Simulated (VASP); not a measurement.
A run of VASP 6.6.1 is set up as follows.

The input INCAR:

```
SYSTEM = Zn
PREC = Accurate
ENCUT = 500
EDIFF = 1E-6
ISMEAR = -1
SIGMA = 0.1
LREAL = .FALSE.
LASPH = .TRUE.
NELM = 200
ALGO = Normal
ISIF = 2
LWAVE = .FALSE.
LCHARG = .FALSE.
MAGMOM = 0 0 0
LORBIT = 11
LSORBIT = .TRUE.
GGA_COMPAT = .FALSE.
LORBMOM = .TRUE.
GGA = PE
NBANDS = 23
```

The input KPOINTS:

```
regular mesh
0
G
  14 14 14
  0 0 0
```

Contents of POSCAR:

```
Zn
1.0
    0.0000000000      1.9656924878      1.9656924878
    1.9656924878      0.0000000000      1.9656924878
    1.9656924878      1.9656924878      0.0000000000
Zn
1
Direct
    0.0000000000      0.0000000000      0.0000000000
```

Potentials or basis: VASP PAW PBE potentials, release 64 (Zn).

Run with:

```bash
$ cat potpaw_PBE.64/Zn/POTCAR > POTCAR
$ mpirun -np 1 vasp_ncl > vasp.out
```

Question: Estimate the pressure.

Answer: 0.3 GPa.

Question: What does it give for the net moment?

Answer: 0.00 μB per cell.

Moments on the atoms (μB; x, y, z):
```
Zn  0.00 0.00 0.00
```

Time and hardware: the PBE single point with spin-orbit coupling behind this took 86 s (wall time) on one MPI rank of Intel Xeon 8481C. The host was shared with other jobs, which can slow a run.
